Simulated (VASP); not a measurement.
Write the native input for VASP 6.6.1 that does the following.

* Task: single point
* Functional: PBE
* Dispersion: D3(BJ)
* Potentials or basis: VASP PAW PBE potentials, release 64 (Mo_sv, S)
* Cutoff: 400 eV
* k mesh: 15 × 15 × 1
* Occupations: gaussian, width 0.1 eV
* Spin: no spin polarisation
* Dipole correction: yes
* Further INCAR settings: ALGO = Normal; EDIFF = 1e-06; NBANDS = 20; NELMDL = -8

The structure of MoS2 lies in POSCAR:

```
MoS2
1.0
    3.1870000000      0.0000000000      0.0000000000
   -1.5935000000      2.7600229619      0.0000000000
    0.0000000000      0.0000000000     32.0000000000
Mo S
1 2
Direct
    0.0000000000      0.0000000000      0.5000000000
    0.3333333333      0.6666666667      0.5470312500
    0.6666666667      0.3333333333      0.4529687500
```

These files were run (other wordings do the same):

INCAR

```
SYSTEM = MoS2
  PREC = Accurate
  ENCUT = 400
  EDIFF = 1E-6
  ISMEAR = 0
  SIGMA = 0.1
  LREAL = .False.
  LASPH = .True.
  NELM = 120
  ALGO = Normal
  ISIF = 2
  LWAVE = .False.
  LCHARG = .False.
  LDIPOL = .True.
  IDIPOL = 3
  DIPOL = 0.5 0.5 0.500
  GGA = PE
  IVDW = 12
  NBANDS = 20
  GGA_COMPAT = .False.
  NELMDL = -8
```

KPOINTS

```
regular mesh
0
Gamma
  15 15 1
  0 0 0
```

Potentials or basis: VASP PAW PBE potentials, release 64 (Mo_sv, S).

Command:

```console
$ cat potpaw_PBE.64/Mo_sv/POTCAR potpaw_PBE.64/S/POTCAR > POTCAR
$ mpirun -np 1 vasp_std > vasp.out
```

It gave:

* Largest force: 1.199 eV/Å
* Band gap on the k mesh: zero (bands 13 and 14 overlap by 0.95 eV)
* Dispersion energy per atom: -0.317 eV

It took 3.3 min on 1 thread of Intel Xeon 8481C (shared host), peak memory 0.36 GiB.
